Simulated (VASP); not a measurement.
Wanted: the native input for a VASP 6.6.1 run.

```yaml
Task: electric field gradients
Functional: PBE
Potentials_or_basis: VASP PAW PBE potentials, release 64 (P)
Cutoff: 400 eV
k_mesh: 8 × 8 × 8
Occupations: fermi-dirac, width 0.03 eV
Spin: no spin polarisation
Dipole_correction: no
Further_INCAR_settings: ALGO = Normal; EDIFF = 1e-08; NBANDS = 8
```

The structure of P lies in POSCAR:

```
P
1.0
    4.3567085816      0.0000000000      0.0000000000
    0.0000000000      4.3567085816      0.0000000000
    0.0000000000      0.0000000000      4.4638649366
P
1
Direct
    0.0000000000      0.0000000000      0.0000000000
```

The input as run:

INCAR

```
SYSTEM = P
PREC = Accurate
ENCUT = 400
EDIFF = 1E-8
ISMEAR = -1
SIGMA = 0.03
LREAL = .False.
LASPH = .True.
NELM = 120
ALGO = Normal
ISIF = 2
LWAVE = .False.
LCHARG = .False.
GGA = PE
LEFG = .True.
NBANDS = 8
GGA_COMPAT = .False.
```

KPOINTS

```
Automatic mesh
0
Gamma
  8 8 8
  0 0 0
```

Potentials or basis: VASP PAW PBE potentials, release 64 (P).

The run is started by

```console
$ cat potpaw_PBE.64/P/POTCAR > POTCAR
$ mpirun -np 1 vasp_std > vasp.out
```

Results of the run:

```json
{
  "Pressure": "-3.2 GPa",
  "Band gap on the k mesh": "zero (an odd number of electrons rules out a gap without spin polarisation)",
  "Largest electric field gradient by atom": "P -0.6 V/Å²"
}
```

Caveat: the cell stands under tension; the nearest neighbours stand farther apart than a usual bond; without QUAD_EFG the Cq values of the log hold for a quadrupole moment of 1 mb, not for the nuclei; an odd number of electrons without spin polarisation forces a metal; a magnetic or distorted state may lie lower.

It took 18 s on 1 thread of AMD EPYC 7R13 Processor (Zen 3), on a shared host, peak memory 0.14 GiB.
